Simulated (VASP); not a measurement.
# Hf2GaCNO2 (an interface model): single point with PBE+D3(BJ)

The system is Hf2GaCNO2 (an interface model).

```
Ga N O Hf C
1.0
     3.23341    0.00000    0.00000
    -1.61670    2.80021    0.00000
     0.00000    0.00000   22.78000
Ga N O Hf C
1 1 2 2 1
Direct
  0.33333 0.66667 0.31772
  0.66667 0.33333 0.31751
  0.66667 0.33333 0.47255
  0.33333 0.66667 0.67726
  0.33333 0.66667 0.51433
  0.66667 0.33333 0.63542
  0.00000 0.00000 0.57486
```

| Quantity | Value |
| --- | --- |
| Program | VASP 6.6.1 |
| Task | single point |
| Functional | PBE |
| Dispersion | D3(BJ) |
| Potentials or basis | VASP PAW PBE potentials, release 64 (Ga_d, N, O, Hf_pv, C) |
| Cutoff | 520 eV |
| k mesh | 12 × 12 × 1 |
| Occupations | gaussian, width 0.04 eV |
| Spin | no spin polarisation |
| Dipole correction | yes |
| Further INCAR settings | ALGO = Normal; EDIFF = 1e-06; NBANDS = 36; NELMDL = -8 |

```yaml
Largest_force: 0.187 eV/Å
Band_gap_on_the_k_mesh: 0.73 eV (least direct gap 1.06 eV)
Dispersion_energy_per_atom: -0.183 eV
```

Forces on the atoms (eV/Å):
```
Ga   0.000  0.000 -0.001
N    0.000  0.000  0.000
O    0.000  0.000  0.186
O    0.000  0.000 -0.187
Hf   0.000  0.000 -0.096
Hf   0.000  0.000  0.098
C    0.000  0.000  0.000
```

Levels at points of the mesh, in eV from the valence-band top:
```tsv
k point	band 23	band 24	band 25	band 26	band 27	band 28	band 29	band 30	band 31	band 32
(0.00, 0.00, 0.00)	-1.63	-0.38	-0.38	-0.21	-0.21	2.04	2.14	2.14	2.43	3.79
(0.50, 0.00, 0.00)	-3.36	-2.10	-1.75	-1.30	-0.33	0.73	3.28	4.39	4.80	5.02
```

It took 4.8 min on 1 thread of Intel Xeon 8481C, with other jobs on the host, peak memory 0.43 GiB.

Caveat: semilocal functionals underestimate gaps, and a narrow one can read as zero; spin-orbit coupling is left out, which moves the levels of the heavy elements.
